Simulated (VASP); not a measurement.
CsI: single point with PBE0

Crystal: CsI.

```
CELL_PARAMETERS angstrom
4.66602 0.00000 0.00000
0.00000 4.66602 0.00000
0.00000 0.00000 4.66602
ATOMIC_POSITIONS crystal
Cs 0.00000 0.00000 0.00000
I 0.50000 0.50000 0.50000
```

```json
{
 "Program": "VASP 6.6.1",
 "Task": "single point",
 "Functional": "PBE0",
 "Potentials or basis": "VASP PAW PBE potentials, release 64 (Cs_sv, I)",
 "Cutoff": "400 eV",
 "k mesh": "4 × 4 × 4",
 "Occupations": "gaussian, width 0.02 eV",
 "Spin": "no spin polarisation"
}
```

```json
{
 "Pressure": "-0.3 GPa",
 "Band gap on the k mesh": "5.35 eV (least direct gap 5.46 eV)"
}
```

Levels at points of the mesh, in eV from the valence-band top:
```tsv
k point	band 6	band 7	band 8	band 9	band 10	band 11
(0.00, 0.00, 0.00)	-0.11	-0.11	-0.11	5.35	5.96	5.96
(0.50, 0.00, 0.00)	-1.52	-0.22	-0.22	7.01	7.95	8.28
(0.50, 0.50, 0.00)	-0.90	-0.90	0.00	5.94	6.63	7.90
(0.50, 0.50, 0.50)	-1.26	-1.26	-1.26	8.72	8.72	8.72
```

Run time: 11 min on 1 thread of Oxide Virtual Turin-like Processor, on a shared host, peak memory 0.15 GiB.

Caveat: the PAW data sets were made with another functional, which shifts forces and pressure a little; spin-orbit coupling is left out, which moves the levels of the heavy elements. A k mesh can miss the band edges.
